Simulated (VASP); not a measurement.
# AlN (P6_3mc) in VASP: further runs

AlN is run at these levels: PBE; tasks: single point, relaxation of shape and atoms at fixed volume.

All numbers are computed with VASP 6.6.1; they aren't measurements. Logs are shortened: lines on timing, memory, paths and dates and some standing lists are left out, and cuts for length are marked.

**The experiment to reproduce.**

From “Structural and optical properties of self-assembled AlN nanowires grown on SiO2/Si substrates by molecular beam epitaxy”, 2024, arxiv:2402.00216, for a bulk crystal of AlN at 0 K: band gap 6.0343 eV (an exciton energy, a little under the gap).

The results are compared with them further down.

## 1. The cell of the first run

Symmetry: P6_3mc, No. 186, hexagonal system. Conventional cell: a = 3.130 Å, b = 3.130 Å, c = 5.018 Å, α = 90.00°, β = 90.00°, γ = 120.00°. Al (site symmetry 3m) has 4 N at 1.90 to 1.91 Å within 2.5 Å. Within 2.5 Å of N (site symmetry 3m) lie 4 Al at 1.90 to 1.91 Å.

## 2. Single point, PBE

Input file INCAR:

```
SYSTEM = AlN
  ALGO = Normal
  EDIFF = 1E-6
  ENCUT = 600
  GGA = PE
  GGA_COMPAT = .False.
  ISIF = 2
  ISMEAR = 0
  LASPH = .True.
  LCHARG = .False.
  LREAL = .False.
  LWAVE = .False.
  NBANDS = 16
  NELM = 120
  PREC = Accurate
  SIGMA = 0.02
```

Input file KPOINTS:

```
k-points
0
Gamma
  9 9 6
  0 0 0
```

Input file POSCAR:

```
AlN
1.0
    3.1295427411      0.0000000000      0.0000000000
   -1.5647713705      2.7102635160      0.0000000000
    0.0000000000      0.0000000000      5.0182232711
Al N
2 2
Direct
    0.3333333333      0.6666666667     -0.0007360761
    0.6666666667      0.3333333333      0.4992639239
    0.3333333333      0.6666666667      0.3807360761
    0.6666666667      0.3333333333      0.8807360761
```

Potentials or basis: VASP PAW PBE potentials, release 64 (Al, N).

The run is started by

```console
> cat potpaw_PBE.64/Al/POTCAR potpaw_PBE.64/N/POTCAR > POTCAR
> mpirun -np 1 vasp_std > vasp.out
```

OUTCAR:

```text
SYSTEM = AlN
   EDIFF = 1E-6
   ENCUT = 600
   GGA = PE
   ISIF = 2
   ISMEAR = 0
   LASPH = .True.
   LREAL = .False.
   NELM = 120
   PREC = Accurate

 ion  position               nearest neighbor table
   1  0.333  0.667  0.999-   4 1.90   4 1.90   4 1.90   3 1.91   2 3.09   2 3.09   2 3.09   2 3.09
                             2 3.09   2 3.09
   2  0.667  0.333  0.499-   3 1.90   3 1.90   3 1.90   4 1.91   1 3.09   1 3.09   1 3.09   1 3.09
                             1 3.09   1 3.09
   3  0.333  0.667  0.381-   2 1.90   2 1.90   2 1.90   1 1.91
   4  0.667  0.333  0.881-   1 1.90   1 1.90   1 1.90   2 1.91

  LATTYP: Found a hexagonal cell.
 ALAT       =     3.1295427411
 C/A-ratio  =     1.6035004747

  Lattice vectors:

 A1 = (   3.1295427411,   0.0000000000,   0.0000000000)
 A2 = (  -1.5647713705,   2.7102635160,   0.0000000000)
 A3 = (   0.0000000000,   0.0000000000,   5.0182232711)

Analysis of symmetry for initial positions (statically):
=====================================================================
 Subroutine PRICEL returns:
 Original cell was already a primitive cell.

 Routine SETGRP: Setting up the symmetry group for a
 hexagonal supercell.

 Subroutine GETGRP returns: Found 12 space group operations
 (whereof  6 operations were pure point group operations)
 out of a pool of 24 trial point group operations.

The static configuration has the point symmetry C_3v.
 The point group associated with its full space group is C_6v.

Analysis of symmetry for dynamics (positions and initial velocities):
=====================================================================
 Subroutine PRICEL returns:
 Original cell was already a primitive cell.

 Routine SETGRP: Setting up the symmetry group for a
 hexagonal supercell.

 Subroutine GETGRP returns: Found 12 space group operations
 (whereof  6 operations were pure point group operations)
 out of a pool of 24 trial point group operations.

The dynamic configuration has the point symmetry C_3v.
 The point group associated with its full space group is C_6v.

 Subroutine INISYM returns: Found 12 space group operations
 (whereof  6 operations are pure point group operations),
 and found     1 'primitive' translations

----------------------------------------------------------------------------------------

                                     Primitive cell

  volume of cell :      42.5640

  direct lattice vectors                    reciprocal lattice vectors
     3.129542741  0.000000000  0.000000000     0.319535499  0.184483906  0.000000000
[... 88 lines left out ...]
   ENCUT  =  600.0 eV  44.10 Ry    6.64 a.u.   6.25  6.25 10.02*2*pi/ulx,y,z
   NELM   =    120;   NELMIN=  2; NELMDL= -5     # of ELM steps
   EDIFF  = 0.1E-05   stopping-criterion for ELM
   LREAL  =      F    real-space projection
[... 7 lines left out ...]
   TEBEG  =    0.0;   TEEND  =   0.0 temperature during run
   PSTRESS=    0.0 pullay stress
   NELECT =      16.0000    total number of electrons
   NUPDOWN=      -1.0000    fix difference up-down
   EMIN   =  10.00;   EMAX   =-10.00  energy-range for DOS
   EFERMI =   0.00;   METHOD = LEGACY
   ISMEAR =     0;   SIGMA  =   0.02  broadening in eV -4-tet -1-fermi 0-gaus
   EFERMI_NEDOS =   21; number of points for ismear=-14 and -15
   IALGO  =     38    algorithm
   IMIX   =      4    mixing-type and parameters
     AMIX     =   0.40;   BMIX     =  1.00
     AMIX_MAG =   1.60;   BMIX_MAG =  1.00
  volume/ion in A,a.u.               =      10.64        71.81
  Fermi-wavevector in a.u.,A,eV,Ry     =   1.181501  2.232713 18.992974  1.395944
  Thomas-Fermi vector in A             =   2.317773
   LORBIT       =      0    0 simple, 1 ext, 2 COOP (PROOUT), +10 PAW based schemes
   GGA     = PE    functional components
   LHFCALC =     F    Hartree Fock is set to
   AEXX    =    0.0000 exact exchange contribution
   IVDW    =     0    specifies the selected vdW correction
   LEPSILON=     F    determine dielectric tensor
   LRPA    =     F    only Hartree local field effects (RPA)
 non-spin polarized calculation
 Gauss-broadening in eV      SIGMA  =   0.02
  energy-cutoff  :      600.00
  volume of cell :       42.56
 maximum number of plane-waves:      1448
 NGX is ok and might be reduce to    28

 number of electron      15.9999999 magnetization

 Free energy of the ion-electron system (eV)
  ---------------------------------------------------
  ext. energy  EPLUGINS =         0.00000000
  ---------------------------------------------------
  free energy    TOTEN  =       -29.78356189 eV

  energy without entropy =      -29.78356189  energy(sigma->0) =      -29.78356189

 E-fermi :   6.1363     XC(G=0): -10.8287

 val. band max:        5.9659480277   @ k =   0.0000   0.0000   0.0000
 cond. band min:      10.0143349120   @ k =   0.0000   0.0000   0.0000
 fundamental gap:      4.0483868844
 Fermi energy:         6.1363465947

 k-point     1 :       0.0000    0.0000    0.0000
  band No.  band energies     occupation
      1      -9.1027      2.00000
      2      -7.0199      2.00000
      3       0.0592      2.00000
      4       5.1236      2.00000
      5       5.1236      2.00000
      6       5.7657      2.00000
[... 433 lines left out ...]
      3       1.3533      2.00000
      4       1.8356      2.00000
      5       1.8356      2.00000
      6       3.3244      2.00000
[... 8 lines left out ...]
     15      18.9217      0.00000
     16      20.8056      0.00000

 [... further k-points ...]

------------------------ aborting loop because EDIFF is reached ----------------------------------------

  FORCE on cell =-STRESS in cart. coord.  units (eV):
  Direction    XX          YY          ZZ          XY          YZ          ZX
  --------------------------------------------------------------------------------------
  -------------------------------------------------------------------------------------
  Total       -0.0784120     -0.0784120     -0.0798282     -0.0000000      0.0000000      0.0000000
  in kB       -2.9515553     -2.9515553     -3.0048618     -0.0000000      0.0000000      0.0000000
  external PRESSURE =      -2.9693242 kB  Pullay stress =       0.0000000 kB

 VOLUME and BASIS-vectors are now :
 -----------------------------------------------------------------------------
  energy-cutoff  :      600.00
  volume of cell :       42.56
      direct lattice vectors                 reciprocal lattice vectors
     3.129542741  0.000000000  0.000000000     0.319535499  0.184483906  0.000000000
    -1.564771370  2.710263516  0.000000000     0.000000000  0.368967812  0.000000000
     0.000000000  0.000000000  5.018223271     0.000000000  0.000000000  0.199273716

 POSITION                                       TOTAL-FORCE (eV/Angst)
 -----------------------------------------------------------------------------------
     -0.00000      1.80684      5.01453         0.000000      0.000000     -0.000770
      1.56477      0.90342      2.50542         0.000000      0.000000     -0.000770
     -0.00000      1.80684      1.91062         0.000000     -0.000000      0.000770
      1.56477      0.90342      4.41973        -0.000000      0.000000      0.000770
 -----------------------------------------------------------------------------------
    total drift:                               -0.000000      0.000000      0.000520

  FREE ENERGIE OF THE ION-ELECTRON SYSTEM (eV)
  ---------------------------------------------------
  free  energy   TOTEN  =       -29.7835618885 eV

  energy  without entropy=      -29.7835618885  energy(sigma->0) =      -29.78356189
```

OSZICAR:

```text
N       E                     dE             d eps       ncg     rms          rms(c)
DAV:   1     0.494953842545E+02    0.49495E+02   -0.78242E+03  1536   0.100E+03
DAV:   2    -0.303486710617E+02   -0.79844E+02   -0.72752E+02  2096   0.207E+02
DAV:   3    -0.344352642466E+02   -0.40866E+01   -0.40734E+01  2024   0.499E+01
DAV:   4    -0.344616580588E+02   -0.26394E-01   -0.26392E-01  1824   0.431E+00
DAV:   5    -0.344619978337E+02   -0.33977E-03   -0.33977E-03  2104   0.486E-01    0.121E+01
DAV:   6    -0.297641742838E+02    0.46978E+01   -0.10669E+01  1912   0.248E+01    0.408E+00
DAV:   7    -0.297954476820E+02   -0.31273E-01   -0.70436E-01  1656   0.594E+00    0.290E+00
DAV:   8    -0.297882567334E+02    0.71909E-02   -0.62558E-02  1728   0.245E+00    0.598E-01
DAV:   9    -0.297830157576E+02    0.52410E-02   -0.12046E-02  2048   0.836E-01    0.250E-01
DAV:  10    -0.297836727036E+02   -0.65695E-03   -0.25962E-03  1736   0.322E-01    0.144E-01
DAV:  11    -0.297835582196E+02    0.11448E-03   -0.25114E-04  1760   0.127E-01    0.338E-02
DAV:  12    -0.297835619693E+02   -0.37497E-05   -0.15056E-05  1792   0.303E-02    0.803E-03
DAV:  13    -0.297835618885E+02    0.80717E-07   -0.58811E-06  1792   0.199E-02
   1 F= -.29783562E+02 E0= -.29783562E+02  d E =-.693009E-36
```

stdout:

```text
POSCAR found type information on POSCAR AlN
 POSCAR found :  2 types and       4 ions
 scaLAPACK will be used
 LDA part: xc-table for (Slater+PW92), standard interpolation
 POSCAR, INCAR and KPOINTS ok, starting setup
 FFT: planning ... GRIDC
 FFT: planning ... GRID_SOFT
 FFT: planning ... GRID
 WAVECAR not read
 entering main loop
```

Wall time 38 s (1 thread of Intel Xeon 8481C, shared host); peak memory 0.19 GiB.

Results:

```
Free energy            : -29.7836 eV
Pressure               : -0.3 GPa
Band gap on the k mesh : 4.05 eV
```

## 3. Relaxation of shape and atoms at fixed volume, PBE (10.00 Å³/atom)

This run uses another cell than the first one, of 10.00 Å³/atom.

Input file INCAR:

```
SYSTEM = AlN
  PREC = Accurate
  ENCUT = 600
  EDIFF = 1E-7
  ISMEAR = 0
  SIGMA = 0.02
  LREAL = .False.
  LASPH = .True.
  NELM = 120
  ALGO = Normal
  ISIF = 4
  LWAVE = .False.
  LCHARG = .False.
  GGA = PE
  IBRION = 2
  NSW = 50
  EDIFFG = -0.01
  GGA_COMPAT = .False.
  NELMIN = 4
```

Input file KPOINTS:

```
regular mesh
0
Gamma
  9 9 6
  0 0 0
```

Input file POSCAR:

```
AlN
1.0
    3.0670361238      0.0000000000      0.0000000000
   -1.5335180619      2.6561311975      0.0000000000
    0.0000000000      0.0000000000      4.9113606437
Al N
2 2
Direct
    0.3333333333      0.6666666667     -0.0008854790
    0.6666666667      0.3333333333      0.4991145210
    0.3333333333      0.6666666667      0.3808854790
    0.6666666667      0.3333333333      0.8808854790
```

Potentials or basis: VASP PAW PBE potentials, release 64 (Al, N).

The run is started by

```console
> cat potpaw_PBE.64/Al/POTCAR potpaw_PBE.64/N/POTCAR > POTCAR
> mpirun -np 1 vasp_std > vasp.out
```

Wall time 68 s (1 thread of Intel Xeon 8481C, shared host); peak memory 0.18 GiB.

Results (log left out):

- Free energy: -29.6830 eV
- Energy gained by relaxing: 0.1 meV/atom
- Ionic steps: 3
- Pressure after relaxing: 13.2 GPa
- Largest force after relaxing: 0.010 eV/Å
- Band gap on the k mesh: 4.57 eV

Forces in eV/Å, atoms in the order of the input:
```
Al   0.000  0.000 -0.010
Al   0.000  0.000 -0.010
N    0.000  0.000  0.010
N    0.000  0.000  0.010
```

Stress tensor (GPa, compression positive):
```
13.11  0.00  0.00
 0.00 13.11  0.00
 0.00  0.00 13.29
```

Step by step:
| step | energy change (eV) | largest force (eV/Å) | pressure (GPa) | volume (Å³) |
| --- | --- | --- | --- | --- |
| 1 | 0.0000 | 0.0235 | 13.23 | 40.01 |
| 2 | -0.0002 | 0.0165 | 13.20 | 40.01 |
| 3 | -0.0003 | 0.0098 | 13.17 | 40.01 |

Final structure:
```
CELL_PARAMETERS angstrom
3.07053 0.00000 0.00000
-1.53527 2.65916 0.00000
0.00000 0.00000 4.90018
ATOMIC_POSITIONS crystal
Al 0.33333 0.66667 0.99865
Al 0.66667 0.33333 0.49865
N 0.33333 0.66667 0.38135
N 0.66667 0.33333 0.88135
```

Levels at points of the mesh, in eV from the valence-band top:
```
           k point  band 5  band 6  band 7  band 8  band 9  band 10  band 11  band 12
(0.00, 0.00, 0.00)   -0.93   -0.26   -0.26    0.00    4.57     6.98    10.97    11.40
(0.00, 0.00, 0.50)   -0.61   -0.61   -0.61   -0.61    6.81     6.81    10.67    10.67
```

A k mesh can miss the band edges.

## 4. Against experiment

Step 2. Measured gap of AlN: 6.0343 eV (an exciton energy, a little under the gap; 0 K; quoted in “Structural and optical properties of self-assembled AlN nanowires grown on SiO2/Si substrates by molecular beam epitaxy”, 2024, arxiv:2402.00216). This calculation gives 4.05 eV (-1.99 eV). 2 values of this kind are on record (6.034 to 6.0343 eV); this one was drawn at random. The value is that of PBE, without temperature or zero-point motion. Semilocal functionals fall short of measured gaps as a rule.
